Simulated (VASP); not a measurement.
# TiSi8Mo3 (P4/mmm) in VASP: single point with PBE

Aim: the single point of TiSi8Mo3 with PBE.

All numbers are computed with VASP 6.6.1; they aren't measurements. Logs are shortened: lines on timing, memory, paths and dates and some standing lists are left out, and cuts for length are marked.

**1. The cell of the first run**

Symmetry: P4/mmm, No. 123, tetragonal system. The conventional cell has a = 4.551 Å, b = 4.551 Å, c = 7.948 Å, α = 90.00°, β = 90.00°, γ = 90.00°. Within 3.5 Å of Ti (site symmetry 4/mmm) lie 10 Si at 2.63 to 2.64 Å and 4 Mo at 3.22 Å. Within 3.5 Å of Si (site symmetry 4mm) lie 9 Si at 2.63 to 3.22 Å and 4 Mo at 2.64 Å and 1 Ti at 2.64 Å. Si (site symmetry 2mm) has 2 Ti at 2.63 Å and 3 Mo at 2.63 to 2.65 Å and 9 Si at 2.63 to 3.22 Å within 3.5 Å. Within 3.4 Å of Si (site symmetry 4mm) lie 9 Si at 2.61 to 3.22 Å and 5 Mo at 2.62 to 2.67 Å. Mo (site symmetry mmm) has 10 Si at 2.62 to 2.65 Å and 4 Mo at 3.22 Å within 3.5 Å. Within 3.5 Å of Mo (site symmetry 4/mmm) lie 10 Si at 2.63 to 2.67 Å and 4 Ti at 3.22 Å.

**2. Single point, PBE**

INCAR reads:

```
SYSTEM = TiSi8Mo3
  ALGO = Normal
  EDIFF = 1E-6
  ENCUT = 520
  GGA = PE
  ISIF = 2
  ISMEAR = 0
  LASPH = .True.
  LCHARG = .True.
  LELF = .True.
  LREAL = .False.
  LVHAR = .True.
  LWAVE = .False.
  NBANDS = 55
  NELM = 80
  PREC = Accurate
  SIGMA = 0.1
```

KPOINTS reads:

```
k-points
0
Gamma
  8 8 6
  0 0 0
```

POSCAR reads:

```
TiSi8Mo3
1.0
    4.5509670359      0.0000000000      0.0000000000
    0.0000000000      4.5509670359      0.0000000000
    0.0000000000      0.0000000000      7.9482995913
Ti Si Mo
1 8 3
Direct
    0.0000000000      0.0000000000      0.0000000000
    0.0000000000      0.0000000000      0.3326392252
    0.0000000000      0.5000000000      0.8339812812
    0.5000000000      0.0000000000      0.8339812812
    0.5000000000      0.5000000000      0.3358331887
    0.0000000000      0.0000000000      0.6673607748
    0.0000000000      0.5000000000      0.1660187188
    0.5000000000      0.0000000000      0.1660187188
    0.5000000000      0.5000000000      0.6641668113
    0.0000000000      0.5000000000      0.5000000000
    0.5000000000      0.0000000000      0.5000000000
    0.5000000000      0.5000000000      0.0000000000
```

Potentials or basis: VASP PAW PBE potentials, release 64 (Ti_sv, Si, Mo_sv).

Command:

```console
$ cat potpaw_PBE.64/Ti_sv/POTCAR potpaw_PBE.64/Si/POTCAR potpaw_PBE.64/Mo_sv/POTCAR > POTCAR
$ mpirun -np 1 vasp_std > vasp.out
```

OUTCAR:

```text
SYSTEM = TiSi8Mo3
   EDIFF = 1E-6
   ENCUT = 520
   GGA = PE
   ISIF = 2
   ISMEAR = 0
   LASPH = .True.
   LREAL = .False.
   NELM = 80
   PREC = Accurate

 ion  position               nearest neighbor table
   1  0.000  0.000  0.000-   3 2.63   4 2.63   7 2.63   8 2.63   3 2.63   7 2.63   4 2.63   8 2.63
                             2 2.64   6 2.64
   2  0.000  0.000  0.333-   7 2.63   8 2.63   7 2.63   8 2.63  10 2.64  10 2.64  11 2.64  11 2.64
                             1 2.64   6 2.66
   3  0.000  0.500  0.834-   1 2.63  12 2.63   1 2.63  12 2.63   6 2.63   6 2.63   7 2.64   9 2.65
                             9 2.65  10 2.65
   4  0.500  0.000  0.834-   1 2.63  12 2.63  12 2.63   1 2.63   6 2.63   6 2.63   8 2.64   9 2.65
                             9 2.65  11 2.65
   5  0.500  0.500  0.336-   9 2.61  10 2.62  11 2.62  11 2.62  10 2.62   8 2.65   8 2.65   7 2.65
                             7 2.65  12 2.67
   6  0.000  0.000  0.667-   3 2.63   4 2.63   3 2.63   4 2.63  10 2.64  10 2.64  11 2.64  11 2.64
                             1 2.64   2 2.66
   7  0.000  0.500  0.166-   1 2.63  12 2.63   1 2.63  12 2.63   2 2.63   2 2.63   3 2.64   5 2.65
                             5 2.65  10 2.65
   8  0.500  0.000  0.166-   1 2.63  12 2.63  12 2.63   1 2.63   2 2.63   2 2.63   4 2.64   5 2.65
                             5 2.65  11 2.65
   9  0.500  0.500  0.664-   5 2.61  10 2.62  11 2.62  11 2.62  10 2.62   4 2.65   4 2.65   3 2.65
                             3 2.65  12 2.67
  10  0.000  0.500  0.500-   5 2.62   9 2.62   5 2.62   9 2.62   2 2.64   6 2.64   6 2.64   2 2.64
                             7 2.65   3 2.65  11 3.22  11 3.22  11 3.22  11 3.22
  11  0.500  0.000  0.500-   5 2.62   9 2.62   5 2.62   9 2.62   6 2.64   2 2.64   2 2.64   6 2.64
                             8 2.65   4 2.65  10 3.22  10 3.22  10 3.22  10 3.22
  12  0.500  0.500  0.000-   3 2.63   4 2.63   7 2.63   8 2.63   4 2.63   8 2.63   3 2.63   7 2.63
                             5 2.67   9 2.67

  LATTYP: Found a simple tetragonal cell.
 ALAT       =     4.5509670359
 C/A-ratio  =     1.7465078364

  Lattice vectors:

 A1 = (   4.5509670359,   0.0000000000,   0.0000000000)
 A2 = (   0.0000000000,   4.5509670359,   0.0000000000)
 A3 = (   0.0000000000,   0.0000000000,   7.9482995913)

Analysis of symmetry for initial positions (statically):
=====================================================================
 Subroutine PRICEL returns:
 Original cell was already a primitive cell.

 Routine SETGRP: Setting up the symmetry group for a
 simple tetragonal supercell.

 Subroutine GETGRP returns: Found 16 space group operations
 (whereof 16 operations were pure point group operations)
 out of a pool of 16 trial point group operations.

The static configuration has the point symmetry D_4h.

Analysis of symmetry for dynamics (positions and initial velocities):
=====================================================================
 Subroutine PRICEL returns:
 Original cell was already a primitive cell.

 Routine SETGRP: Setting up the symmetry group for a
 simple tetragonal supercell.

 Subroutine GETGRP returns: Found 16 space group operations
 (whereof 16 operations were pure point group operations)
 out of a pool of 16 trial point group operations.

The dynamic configuration has the point symmetry D_4h.

 Subroutine INISYM returns: Found 16 space group operations
 (whereof 16 operations are pure point group operations),
 and found     1 'primitive' translations

----------------------------------------------------------------------------------------

                                     Primitive cell

  volume of cell :     164.6196

  direct lattice vectors                    reciprocal lattice vectors
     4.550967036  0.000000000  0.000000000     0.219733519  0.000000000  0.000000000
     0.000000000  4.550967036  0.000000000     0.000000000  0.219733519  0.000000000
     0.000000000  0.000000000  7.948299591     0.000000000  0.000000000  0.125813073

  length of vectors
     4.550967036  4.550967036  7.948299591     0.219733519  0.219733519  0.125813073

  position of ions in fractional coordinates (direct lattice)
     0.000000000  0.000000000  0.000000000
     0.000000000  0.000000000  0.332639225
     0.000000000  0.500000000  0.833981281
     0.500000000  0.000000000  0.833981281
     0.500000000  0.500000000  0.335833189
     0.000000000  0.000000000  0.667360775
     0.000000000  0.500000000  0.166018719
     0.500000000  0.000000000  0.166018719
     0.500000000  0.500000000  0.664166811
     0.000000000  0.500000000  0.500000000
     0.500000000  0.000000000  0.500000000
     0.500000000  0.500000000  0.000000000

  ion indices of the primitive-cell ions
   primitive index   ion index
                 1           1
                 2           2
                 3           3
                 4           4
                 5           5
                 6           6
                 7           7
                 8           8
                 9           9
                10          10
                11          11
                12          12

----------------------------------------------------------------------------------------

 KPOINTS: k-points

Automatic generation of k-mesh.
 Grid dimensions read from file:
 generate k-points for:    8    8    6

 Generating k-lattice:

  Cartesian coordinates                     Fractional coordinates (reciprocal lattice)
     0.027466690  0.000000000  0.000000000     0.125000000  0.000000000  0.000000000
     0.000000000  0.027466690  0.000000000     0.000000000  0.125000000  0.000000000
     0.000000000  0.000000000  0.020968846     0.000000000  0.000000000  0.166666667

  Length of vectors
     0.027466690  0.027466690  0.020968846

  Shift w.r.t. Gamma in fractional coordinates (k-lattice)
     0.000000000  0.000000000  0.000000000

 Subroutine IBZKPT returns following result:
 ===========================================

 Found     60 irreducible k-points:

 Following reciprocal coordinates:
            Coordinates               Weight
  0.000000  0.000000  0.000000      1.000000
  0.125000  0.000000  0.000000      4.000000
  0.250000  0.000000  0.000000      4.000000
  0.375000  0.000000  0.000000      4.000000
  0.500000  0.000000  0.000000      2.000000
  0.125000  0.125000  0.000000      4.000000
[... 16 lines left out ...]
  0.375000  0.125000  0.166667     16.000000
  0.500000  0.125000  0.166667      8.000000
 [... further k-points ...]
   k-points           NKPTS =     60   k-points in BZ     NKDIM =     60   number of bands    NBANDS=     55
   number of dos      NEDOS =    301   number of ions     NIONS =     12
   total plane-waves  NPLWV =  77760
   dimension x,y,z NGX =    36 NGY =   36 NGZ =   60
   dimension x,y,z NGXF=    72 NGYF=   72 NGZF=  120
   ions per type =               1   8   3
   NGX,Y,Z   is equivalent  to a cutoff of  13.15, 13.15, 12.55 a.u.
   NGXF,Y,Z  is equivalent  to a cutoff of  26.30, 26.30, 25.10 a.u.
 SYSTEM =  TiSi8Mo3
   PREC   = accura    normal or accurate (medium, high low for compatibility)
   ISTART =      0    job   : 0-new  1-cont  2-samecut
   ICHARG =      2    charge: 1-file 2-atom 10-const
   ISPIN  =      1    spin polarized calculation?
   LNONCOLLINEAR =      F non collinear calculations
   LSORBIT =      F    spin-orbit coupling
   LASPH  =      T    aspherical Exc in radial PAW
   ENCUT  =  520.0 eV  38.22 Ry    6.18 a.u.   8.46  8.46 14.78*2*pi/ulx,y,z
   NELM   =     80;   NELMIN=  2; NELMDL= -5     # of ELM steps
   EDIFF  = 0.1E-05   stopping-criterion for ELM
   LREAL  =      F    real-space projection
   EDIFFG = 0.1E-04   stopping-criterion for IOM
   NSW    =      0    number of steps for IOM
   IBRION =     -1    ionic relax: 0-MD 1-quasi-New 2-CG
   NFREE  =      0    steps in history (QN), initial steepest desc. (CG)
   ISIF   =      2    stress and relaxation
   ISYM   =      2    0-nonsym 1-usesym 2-fastsym
   POTIM  = 0.5000    time-step for ionic-motion
   TEBEG  =    0.0;   TEEND  =   0.0 temperature during run
   PSTRESS=    0.0 pullay stress
   NELECT =      86.0000    total number of electrons
   NUPDOWN=      -1.0000    fix difference up-down
   EMIN   =  10.00;   EMAX   =-10.00  energy-range for DOS
   EFERMI =   0.00;   METHOD = LEGACY
   ISMEAR =     0;   SIGMA  =   0.10  broadening in eV -4-tet -1-fermi 0-gaus
   EFERMI_NEDOS =   21; number of points for ismear=-14 and -15
   IALGO  =     38    algorithm
   IMIX   =      4    mixing-type and parameters
     AMIX     =   0.40;   BMIX     =  1.00
     AMIX_MAG =   1.60;   BMIX_MAG =  1.00
  volume/ion in A,a.u.               =      13.72        92.58
  Fermi-wavevector in a.u.,A,eV,Ry     =   1.318501  2.491606 23.652977  1.738445
  Thomas-Fermi vector in A             =   2.448466
   LORBIT       =      0    0 simple, 1 ext, 2 COOP (PROOUT), +10 PAW based schemes
   GGA     = PE    functional components
   LHFCALC =     F    Hartree Fock is set to
   AEXX    =    0.0000 exact exchange contribution
   IVDW    =     0    specifies the selected vdW correction
   LEPSILON=     F    determine dielectric tensor
   LRPA    =     F    only Hartree local field effects (RPA)
 non-spin polarized calculation
 Gauss-broadening in eV      SIGMA  =   0.10
  energy-cutoff  :      520.00
  volume of cell :      164.62
 maximum number of plane-waves:      4467
 NGX is ok and might be reduce to    36
   NGX = 17   NGY = 17   NGZ = 29

 number of electron      86.0000010 magnetization

 Free energy of the ion-electron system (eV)
  ---------------------------------------------------
  ext. energy  EPLUGINS =         0.00000000
  ---------------------------------------------------
  free energy    TOTEN  =       -89.63635928 eV

  energy without entropy =      -89.62204431  energy(sigma->0) =      -89.62920179

 E-fermi :  11.3181     XC(G=0): -12.2017

 val. band max:       11.3175079874   @ k =   0.5000   0.2500   0.0000
 cond. band min:      11.3199232872   @ k =   0.1250   0.0000   0.0000
 fundamental gap:      0.0024152998
 Fermi energy:        11.3181394893

 k-point     1 :       0.0000    0.0000    0.0000
  band No.  band energies     occupation
      1     -49.2685      2.00000
      2     -49.2638      2.00000
      3     -49.2310      2.00000
      4     -44.6913      2.00000
      5     -23.5223      2.00000
      6     -23.5223      2.00000
[... 47 lines left out ...]
     54      14.8688      0.00000
     55      14.9784      0.00000

 k-point     2 :       0.1250    0.0000    0.0000
  band No.  band energies     occupation
      1     -49.2685      2.00000
      2     -49.2626      2.00000
      3     -49.2322      2.00000
      4     -44.6913      2.00000
      5     -23.5158      2.00000
      6     -23.5148      2.00000
[... 47 lines left out ...]
     54      14.8795      0.00000
     55      15.0737      0.00000

 k-point     3 :       0.2500    0.0000    0.0000
  band No.  band energies     occupation
      1     -49.2684      2.00000
      2     -49.2590      2.00000
      3     -49.2357      2.00000
      4     -44.6913      2.00000
      5     -23.4970      2.00000
      6     -23.4933      2.00000
[... 1152 lines left out ...]
 k-point    23 :       0.3750    0.1250    0.1667
  band No.  band energies     occupation
      1     -49.2683      2.00000
      2     -49.2531      2.00000
      3     -49.2415      2.00000
      4     -44.6912      2.00000
      5     -23.5075      2.00000
      6     -23.4381      2.00000
[... 47 lines left out ...]
     54      14.8109      0.00000
     55      15.3163      0.00000

 k-point    24 :       0.5000    0.1250    0.1667
  band No.  band energies     occupation
      1     -49.2683      2.00000
      2     -49.2473      2.00000
      3     -49.2473      2.00000
      4     -44.6912      2.00000
      5     -23.4801      2.00000
      6     -23.4731      2.00000
[... 47 lines left out ...]
     54      14.7335      0.00000
     55      15.3470      0.00000

 [... further k-points ...]
[... 5 lines left out ...]
  --------------------------------------------------------------------------------------
  -------------------------------------------------------------------------------------
  Total        0.1123291      0.1123291      0.0665278      0.0000000     -0.0000000      0.0000000
  in kB        1.0932547      1.0932547      0.6474885      0.0000000     -0.0000000      0.0000000
  external PRESSURE =       0.9446660 kB  Pullay stress =       0.0000000 kB

 VOLUME and BASIS-vectors are now :
 -----------------------------------------------------------------------------
  energy-cutoff  :      520.00
  volume of cell :      164.62
      direct lattice vectors                 reciprocal lattice vectors
     4.550967036  0.000000000  0.000000000     0.219733519  0.000000000  0.000000000
     0.000000000  4.550967036  0.000000000     0.000000000  0.219733519  0.000000000
     0.000000000  0.000000000  7.948299591     0.000000000  0.000000000  0.125813073

 POSITION                                       TOTAL-FORCE (eV/Angst)
 -----------------------------------------------------------------------------------
      0.00000      0.00000      0.00000         0.000000      0.000000     -0.000000
      0.00000      0.00000      2.64392         0.000000     -0.000000     -0.007815
      0.00000      2.27548      6.62873        -0.000000      0.000000     -0.005615
      2.27548      0.00000      6.62873        -0.000000     -0.000000     -0.005615
      2.27548      2.27548      2.66930         0.000000      0.000000     -0.006207
      0.00000      0.00000      5.30438         0.000000     -0.000000      0.007815
      0.00000      2.27548      1.31957         0.000000      0.000000      0.005615
      2.27548      0.00000      1.31957         0.000000     -0.000000      0.005615
      2.27548      2.27548      5.27900         0.000000     -0.000000      0.006207
      0.00000      2.27548      3.97415         0.000000      0.000000     -0.000000
      2.27548      0.00000      3.97415         0.000000      0.000000     -0.000000
      2.27548      2.27548      0.00000         0.000000      0.000000     -0.000000
 -----------------------------------------------------------------------------------
    total drift:                                0.000000      0.000000      0.000000

  FREE ENERGIE OF THE ION-ELECTRON SYSTEM (eV)
  ---------------------------------------------------
  free  energy   TOTEN  =       -89.6363592763 eV

  energy  without entropy=      -89.6220443092  energy(sigma->0) =      -89.62920179
```

It took 9.1 min on 1 thread of Oxide Virtual Turin-like, shared host; peak memory 0.52 GiB.

What came out:

```yaml
Free_energy: -89.6364 eV
Pressure: 0.1 GPa
Largest_force: 0.008 eV/Å
Band_gap_on_the_k_mesh: zero (band 43 reaches 11.99 eV, above the bottom of band 44 at 10.77 eV)
```

Forces on the atoms (eV/Å):
```
Ti   0.000  0.000  0.000
Si   0.000  0.000 -0.008
Si   0.000  0.000 -0.006
Si   0.000  0.000 -0.006
Si   0.000  0.000 -0.006
Si   0.000  0.000  0.008
Si   0.000  0.000  0.006
Si   0.000  0.000  0.006
Si   0.000  0.000  0.006
Mo   0.000  0.000  0.000
Mo   0.000  0.000  0.000
Mo   0.000  0.000  0.000
```

Levels at points of the mesh, in eV from the Fermi level:
```
           k point  band 40  band 41  band 42  band 43  band 44  band 45  band 46  band 47
(0.00, 0.00, 0.00)    -0.90    -0.09    -0.09     0.21     0.21     0.67     1.50     2.46
(0.50, 0.00, 0.00)    -1.30    -0.84    -0.58    -0.44     0.10     0.60     1.26     1.91
(0.50, 0.50, 0.00)    -0.50    -0.43    -0.40     0.48     0.48     2.10     2.10     2.41
(0.00, 0.00, 0.50)    -1.47    -0.84    -0.84     0.55     0.67     0.87     1.53     2.02
(0.50, 0.00, 0.50)    -1.84    -1.42    -1.37    -1.21    -0.54     1.72     1.80     2.13
(0.50, 0.50, 0.50)    -0.84    -0.25     0.09     0.60     0.60     2.44     2.44     2.85
```
